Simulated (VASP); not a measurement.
Crystal: FeO.

```
Fe O
1.0
     1.51882    0.87689    2.51958
    -1.51882    0.87689    2.51958
     0.00000   -1.75378    2.51958
Fe O
1 1
Direct
  0.00000 0.00000 0.00000
  0.50000 0.50000 0.50000
```

Base run:

| Item | Value |
| --- | --- |
| Program | VASP 6.6.1 |
| Functional | PBEsol |
| Potentials or basis | VASP PAW PBE potentials, release 64 (Fe, O) |
| Cutoff | 600 eV |
| k mesh | 8 × 8 × 8 |
| Occupations | methfessel-paxton, width 0.1 eV |
| Spin | collinear spin, ferromagnetic start |
| Starting moments | [3.41, 0.21] μB |
| Fixed moment | 3.5 μB |

Its results: pressure -15.3 GPa; site moments Fe +3.26; O +0.18 μB.

The run is repeated on the same cell with these changes: fixed moment from 3.5 μB to 2.8 μB; moments at the start from [3.41, 0.21] to [2.82, 0.07]. What comes out?

Pressure -22.5 GPa; site moments Fe +2.70; O +0.06 μB.

Caveats: the cell stands under tension; the PAW data sets were made with another functional, which shifts forces and pressure a little; the total moment is fixed, so each spin has its own Fermi level and the state may be an excited one; a cell with one magnetic atom can't hold antiferromagnetic order, which such compounds often take.

Timing: of two timed runs behind this (PBEsol single point; inputs of 2 atoms), the shorter took 77 s of wall time and the longer 90 s, on one MPI rank of Intel Xeon Platinum 8275CL (Skylake/Cascade Lake). Launch command: `mpirun -np 1 vasp_std > vasp.out`. The hosts were shared with other jobs, which can slow a run.
